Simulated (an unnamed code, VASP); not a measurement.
One calculation of SiC, two programs

```xyz
2
Lattice="2.9760 0.0000 0.0000 -1.4880 2.5773 0.0000 0.0000 0.0000 28.0000" Properties=species:S:1:pos:R:3 pbc="T T T"
C     0.0000    1.7182   14.5000
Si    1.4880    0.8591   13.5000
```

Alike in both runs: task single point; functional PBE; dispersion D3(BJ); k mesh 9 × 9 × 1; occupations gaussian, width 0.02 eV; no spin polarisation.

```csv
,VASP,unnamed code
version,VASP 6.6.1,unnamed code
potentials or method,"VASP PAW PBE potentials, release 64 (C, Si), cutoff 520 eV","scalar-relativistic, plane waves, PAW"
valence electrons in the cell,8,8
```

VASP gave:

```
gap on the k mesh at the Fermi level (eV) : none
rms of the force components (eV/Å)        : 3.107
```

Task: Which values does the unnamed code return?

Result: gap on the k mesh at the Fermi level (eV): none; rms of the force components (eV/Å): 3.114.

Atom by atom the forces differ by 0.007 eV/Å (rms over components). A gap of «none» marks a metal or a gap that the smearing closes.

Time and hardware:

|  | VASP | unnamed code |
| --- | --- | --- |
| wall time | not given | 0.96 s |
| run on | 1 core | 4 threads |
| processor | Intel Xeon Platinum 8559C (Emerald Rapids) | Intel Xeon 6975P-C (Granite Rapids) |
| launch command | `mpirun -np 1 vasp_std > vasp.out` | `dft run input.yaml --threads 4 --pin off --max-ram 12288MiB --backend cpu --events-out ev --progress --plain --runs-dir out` |

Each time is that of a single run on a host shared with other jobs, which can slow it. A run may also have computed things that aren't shown. The unnamed code was a development build. These times show the scale of the cost.
